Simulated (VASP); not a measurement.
# HfN in VASP: a series of runs, part 2 of 2

VASP 6.6.1. The steps go on from the part before.

## 4. Single point, r2SCAN

Input file POSCAR:

```
HfN
1.0
    3.2000541873      0.0000000000      0.0000000000
    0.0000000000      3.2000541873      0.0000000000
    0.0000000000      0.0000000000     20.5256000000
Hf N
3 3
Direct
    0.2500000000      0.2500000000      0.3960535220
    0.7500000000      0.7500000000      0.5000000286
    0.2500000000      0.2500000000      0.6039464183
    0.7500000000      0.7500000000      0.3853803642
    0.2500000000      0.2500000000      0.4999999793
    0.7500000000      0.7500000000      0.6146196876
```

Input file INCAR.step1:

```
SYSTEM = HfN
ALGO = Normal ; EDIFF = 1E-4
ENCUT = 520 ; GGA = PE
ISMEAR = -1 ; LASPH = .TRUE.
LCHARG = .FALSE. ; LREAL = .FALSE.
LWAVE = .TRUE. ; NBANDS = 32
NELM = 80 ; PREC = Accurate
SIGMA = 0.1
```

Input file INCAR.step2:

```
SYSTEM = HfN
ALGO = Normal ; EDIFF = 1E-6
ENCUT = 520 ; ISIF = 2
ISMEAR = -1 ; ISTART = 1
LASPH = .TRUE. ; LCHARG = .FALSE.
LMIXTAU = .TRUE. ; LREAL = .FALSE.
LWAVE = .FALSE. ; METAGGA = R2SCAN
NBANDS = 32 ; NELM = 80
PREC = Accurate ; SIGMA = 0.1
```

Input file KPOINTS:

```
k-points
0
G
  13 13 1
  0 0 0
```

Potentials or basis: VASP PAW PBE potentials, release 64 (Hf_pv, N).

Launch:

```bash
$ cat potpaw_PBE.64/Hf_pv/POTCAR potpaw_PBE.64/N/POTCAR > POTCAR
$ cp INCAR.step1 INCAR
$ mpirun -np 1 vasp_std > vasp.out
$ cp INCAR.step2 INCAR
$ mpirun -np 1 vasp_std > vasp.out
```

OUTCAR:

```text
SYSTEM = HfN
   EDIFF = 1E-6
   ENCUT = 520
   ISIF = 2
   ISMEAR = -1
   ISTART = 1
   LASPH = .TRUE.
   LREAL = .FALSE.
   METAGGA = R2SCAN
   NELM = 80
   PREC = Accurate

 ion  position               nearest neighbor table
   1  0.250  0.250  0.396-   5 2.13   4 2.27   4 2.27   4 2.27   4 2.27   2 3.11   2 3.11   2 3.11
                             2 3.11
   2  0.750  0.750  0.500-   5 2.26   5 2.26   5 2.26   5 2.26   6 2.35   4 2.35   3 3.11   3 3.11
                             3 3.11   3 3.11   1 3.11   1 3.11   1 3.11   1 3.11
   3  0.250  0.250  0.604-   5 2.13   6 2.27   6 2.27   6 2.27   6 2.27   2 3.11   2 3.11   2 3.11
                             2 3.11
   4  0.750  0.750  0.385-   1 2.27   1 2.27   1 2.27   1 2.27   2 2.35
   5  0.250  0.250  0.500-   3 2.13   1 2.13   2 2.26   2 2.26   2 2.26   2 2.26
   6  0.750  0.750  0.615-   3 2.27   3 2.27   3 2.27   3 2.27   2 2.35

  LATTYP: Found a simple tetragonal cell.
 ALAT       =     3.2000541873
 C/A-ratio  =     6.4141413859

  Lattice vectors:

 A1 = (   3.2000541873,   0.0000000000,   0.0000000000)
 A2 = (   0.0000000000,   3.2000541873,   0.0000000000)
 A3 = (   0.0000000000,   0.0000000000,  20.5256000000)

Analysis of symmetry for initial positions (statically):
=====================================================================
 Subroutine PRICEL returns:
 Original cell was already a primitive cell.

 Routine SETGRP: Setting up the symmetry group for a
 simple tetragonal supercell.

 Subroutine GETGRP returns: Found 16 space group operations
 (whereof  4 operations were pure point group operations)
 out of a pool of 16 trial point group operations.

The static configuration has the point symmetry C_2v.
 The point group associated with its full space group is D_4h.

Analysis of symmetry for dynamics (positions and initial velocities):
=====================================================================
 Subroutine PRICEL returns:
 Original cell was already a primitive cell.

 Routine SETGRP: Setting up the symmetry group for a
[... 132 lines left out ...]
   IALGO  =     38    algorithm
   IMIX   =      4    mixing-type and parameters
     AMIX     =   0.40;   BMIX     =  1.00
     AMIX_MAG =   1.60;   BMIX_MAG =  1.00
  volume/ion in A,a.u.               =      35.03       236.40
  Fermi-wavevector in a.u.,A,eV,Ry     =   0.979360  1.850721 13.049962  0.959145
  Thomas-Fermi vector in A             =   2.110207
   LORBIT       =      0    0 simple, 1 ext, 2 COOP (PROOUT), +10 PAW based schemes
   METAGGA = R2SCAN    functional components
   LHFCALC =     F    Hartree Fock is set to
   AEXX    =    0.0000 exact exchange contribution
   IVDW    =     0    specifies the selected vdW correction
   LEPSILON=     F    determine dielectric tensor
   LRPA    =     F    only Hartree local field effects (RPA)
 non-spin polarized calculation
  energy-cutoff  :      520.00
  volume of cell :      210.19
 maximum number of plane-waves:      5708
 NGX is ok and might be reduce to    24
   NGX = 11   NGY = 11   NGZ = 77

 number of electron      44.9999993 magnetization

 Free energy of the ion-electron system (eV)
  ---------------------------------------------------
  ext. energy  EPLUGINS =         0.00000000
  ---------------------------------------------------
  free energy    TOTEN  =      -172.59656964 eV

  energy without entropy =     -172.53328225  energy(sigma->0) =     -172.56492594

 E-fermi :   1.3024     XC(G=0):  -5.3703

 val. band max:        1.2738269011   @ k =   0.0000   0.0000   0.0000
 cond. band min:       1.3265975690   @ k =   0.0769   0.0769   0.0000
 fundamental gap:      0.0527706679
 Fermi energy:         1.3023897901

 k-point     1 :       0.0000    0.0000    0.0000
  band No.  band energies     occupation
      1     -32.1099      2.00000
      2     -32.0200      2.00000
      3     -31.5434      2.00000
      4     -31.5434      2.00000
      5     -31.4630      2.00000
      6     -31.4630      2.00000
[... 829 lines left out ...]
     31       5.7485      0.00000
     32       5.9796      0.00000

 [... further k-points ...]
[... 5 lines left out ...]
  --------------------------------------------------------------------------------------
  -------------------------------------------------------------------------------------
  Total       -6.8450866     -6.8450866     -0.7589447      0.0000000      0.0000000      0.0000000
  in kB      -52.1769881    -52.1769881     -5.7850909      0.0000000      0.0000000      0.0000000
  external PRESSURE =     -36.7130224 kB  Pullay stress =       0.0000000 kB

 VOLUME and BASIS-vectors are now :
 -----------------------------------------------------------------------------
  energy-cutoff  :      520.00
  volume of cell :      210.19
      direct lattice vectors                 reciprocal lattice vectors
     3.200054187  0.000000000  0.000000000     0.312494708  0.000000000  0.000000000
     0.000000000  3.200054187  0.000000000     0.000000000  0.312494708  0.000000000
     0.000000000  0.000000000 20.525600000     0.000000000  0.000000000  0.048719648

 POSITION                                       TOTAL-FORCE (eV/Angst)
 -----------------------------------------------------------------------------------
      0.80001      0.80001      8.12924         0.000000     -0.000000      0.091834
      2.40004      2.40004     10.26280         0.000000      0.000000     -0.000000
      0.80001      0.80001     12.39636         0.000000      0.000000     -0.091834
      2.40004      2.40004      7.91016         0.000000     -0.000000      0.062208
      0.80001      0.80001     10.26280        -0.000000     -0.000000     -0.000000
      2.40004      2.40004     12.61544        -0.000000      0.000000     -0.062208
 -----------------------------------------------------------------------------------
    total drift:                                0.000000      0.000000     -0.000202

  FREE ENERGIE OF THE ION-ELECTRON SYSTEM (eV)
  ---------------------------------------------------
  free  energy   TOTEN  =      -172.5965696421 eV

  energy  without entropy=     -172.5332822469  energy(sigma->0) =     -172.56492594
```

OSZICAR.step1:

```text
N       E                     dE             d eps       ncg     rms          rms(c)
DAV:   1     0.262777210098E+03    0.26278E+03   -0.23621E+04  2144   0.119E+03
DAV:   2    -0.484757616156E+02   -0.31125E+03   -0.30111E+03  2320   0.313E+02
DAV:   3    -0.736479811955E+02   -0.25172E+02   -0.24744E+02  2264   0.752E+01
DAV:   4    -0.744528490592E+02   -0.80487E+00   -0.80191E+00  2480   0.145E+01
DAV:   5    -0.744680755180E+02   -0.15226E-01   -0.15219E-01  2384   0.189E+00    0.828E+01
DAV:   6    -0.640923160925E+02    0.10376E+02   -0.51036E+01  2168   0.314E+01    0.646E+01
DAV:   7    -0.638511675643E+02    0.24115E+00   -0.78944E+00  2240   0.132E+01    0.157E+01
DAV:   8    -0.634627276865E+02    0.38844E+00   -0.20087E+00  2288   0.597E+00    0.278E+00
DAV:   9    -0.634540127982E+02    0.87149E-02   -0.18122E-01  2312   0.220E+00    0.230E+00
DAV:  10    -0.634488253277E+02    0.51875E-02   -0.43066E-02  2416   0.107E+00    0.136E+00
DAV:  11    -0.634496000357E+02   -0.77471E-03   -0.12871E-02  2176   0.537E-01    0.466E-01
DAV:  12    -0.634497420853E+02   -0.14205E-03   -0.25035E-03  1976   0.217E-01    0.122E-01
DAV:  13    -0.634509095454E+02   -0.11675E-02   -0.73765E-04  2008   0.114E-01    0.161E-01
DAV:  14    -0.634522340993E+02   -0.13246E-02   -0.59533E-04  1784   0.755E-02    0.341E-02
DAV:  15    -0.634528770282E+02   -0.64293E-03   -0.20342E-04  1704   0.447E-02    0.235E-02
DAV:  16    -0.634531710067E+02   -0.29398E-03   -0.13435E-04  1552   0.334E-02    0.121E-02
DAV:  17    -0.634532463564E+02   -0.75350E-04   -0.26982E-05  1488   0.146E-02
   1 F= -.63453246E+02 E0= -.63420582E+02  d E =-.653280E-01
```

Wall time 11 min (1 thread of Intel Xeon 6975P-C (Granite Rapids), shared host); peak memory 0.42 GiB.

Results:

```
Free energy            : -172.5966 eV
Largest force          : 0.092 eV/Å
Band gap on the k mesh : zero (an odd number of electrons rules out a gap without spin polarisation)
```

Forces on the atoms (eV/Å):
```
Hf   0.000  0.000  0.092
Hf   0.000  0.000  0.000
Hf   0.000  0.000 -0.092
N    0.000  0.000  0.062
N    0.000  0.000  0.000
N    0.000  0.000 -0.062
```

Caveat: the PAW data sets were made with another functional, which shifts forces and pressure a little; spin-orbit coupling is left out, which moves the levels of the heavy elements.

## 5. The runs side by side

```tsv
cell	dipole correction	gap on the mesh (eV)	largest force (eV/Å)
as given, atomic positions A	yes	none	1.48
as given, atomic positions B	yes	none	0.09
as given, atomic positions B	no	none	0.09
```

Alike in all rows: task single point; level r2SCAN; potentials or basis VASP PAW PBE potentials, release 64 (Hf_pv, N); no spin polarisation; k mesh 13 × 13 × 1; cutoff (eV) 520; smearing fermi-dirac 0.1 eV.

Caveats: the PAW data sets were made with another functional, which shifts forces and pressure a little; spin-orbit coupling is left out, which moves the levels of the heavy elements.

Total energies depend on the potentials used, so only differences within one code and one set of settings carry meaning.
